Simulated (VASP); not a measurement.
**Ga4P4CO: single point with PBE+D3(BJ)**

System: Ga4P4CO, a slab with vacuum.

```
CELL_PARAMETERS angstrom
7.76242 0.00000 0.00000
-3.88121 6.72245 0.00000
0.00000 0.00000 18.39681
ATOMIC_POSITIONS crystal
Ga 0.16667 0.33333 0.23900
Ga 0.16667 0.83333 0.23900
Ga 0.66667 0.33333 0.23900
Ga 0.66667 0.83333 0.23900
P 0.33333 0.16667 0.21743
P 0.33333 0.66667 0.21743
P 0.83333 0.16667 0.21743
P 0.83333 0.66667 0.21743
C 0.44158 0.55842 0.28248
O 0.55842 0.44158 0.28248
```

```
Program                : VASP 6.6.1
Task                   : single point
Functional             : PBE
Dispersion             : D3(BJ)
Potentials or basis    : VASP PAW PBE potentials, release 64 (Ga_d, P, C, O)
Cutoff                 : 520 eV
k mesh                 : 6 × 6 × 1
Occupations            : gaussian, width 0.05 eV
Spin                   : no spin polarisation
Dipole correction      : yes
Further INCAR settings : ALGO = Normal; EDIFF = 1e-06; NBANDS = 52; NELMDL = -8
```

```json
{
  "Largest force": "9.538 eV/Å",
  "Band gap on the k mesh": "0.12 eV (least direct gap 0.28 eV)",
  "Dispersion energy per atom": "-0.125 eV"
}
```

Forces in eV/Å, atoms in the order of the input:
```
Ga  -0.207 -0.675  0.632
Ga  -0.769  0.444  0.043
Ga   5.254 -3.033 -3.334
Ga   0.481  0.517  0.632
P   -0.075 -2.092 -1.068
P   -0.310  0.179 -2.353
P   -0.215  0.124 -0.131
P    1.775  1.111 -1.068
C    1.484 -0.857  2.446
O   -7.417  4.282  4.200
```

Levels at points of the mesh, in eV from the valence-band top:
```csv
k point,band 37,band 38,band 39,band 40,band 41,band 42,band 43,band 44,band 45,band 46
"(0.00, 0.00, 0.00)",-1.90,-1.21,-0.86,-0.28,-0.12,0.24,0.47,0.73,1.65,1.84
"(0.50, 0.00, 0.00)",-1.97,-1.57,-1.10,-0.64,-0.23,0.22,1.20,1.82,2.30,2.56
"(0.50, 0.50, 0.00)",-1.85,-1.70,-1.68,-0.16,-0.14,0.49,0.58,1.76,2.36,3.25
```

Wall time 50 min on 1 thread of Intel Xeon 8259CL, with other jobs on the host, peak memory 1.3 GiB.
